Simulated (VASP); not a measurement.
Wanted: the native input for a VASP 6.6.1 run.

```
Task                   : electric field gradients
Functional             : PBE
Potentials or basis    : VASP PAW PBE potentials, release 64 (Au)
Cutoff                 : 520 eV
k mesh                 : 14 × 14 × 14
Occupations            : fermi-dirac, width 0.03 eV
Spin                   : no spin polarisation
Dipole correction      : no
Further INCAR settings : ALGO = Normal; EDIFF = 1e-08; NBANDS = 12
```

The structure of Au lies in POSCAR:

```
Au
1.0
    0.0000000000      2.0362020754      2.0362020754
    2.0362020754      0.0000000000      2.0362020754
    2.0362020754      2.0362020754      0.0000000000
Au
1
Direct
    0.0000000000      0.0000000000      0.0000000000
```

This cell differs from its parent crystal: volume scaled by 0.9405.

The input as run:

INCAR

```
SYSTEM = Au
PREC = Accurate ; ENCUT = 520
EDIFF = 1E-8 ; ISMEAR = -1
SIGMA = 0.03 ; LREAL = .False.
LASPH = .True. ; NELM = 80
ALGO = Normal ; ISIF = 2
LWAVE = .False. ; LCHARG = .False.
GGA = PE ; LEFG = .True.
NBANDS = 12
```

KPOINTS

```
Automatic mesh
0
Gamma
  14 14 14
  0 0 0
```

Potentials or basis: VASP PAW PBE potentials, release 64 (Au).

The run is started by

```bash
$ cat potpaw_PBE.64/Au/POTCAR > POTCAR
$ mpirun -np 1 vasp_std > vasp.out
```

It gave:

- Pressure: 10.1 GPa

Caveat: without QUAD_EFG the Cq values of the log hold for a quadrupole moment of 1 mb, not for the nuclei.

Wall time 21 s on 1 thread of Intel Xeon 6975P-C, on a shared host, peak memory 0.15 GiB.
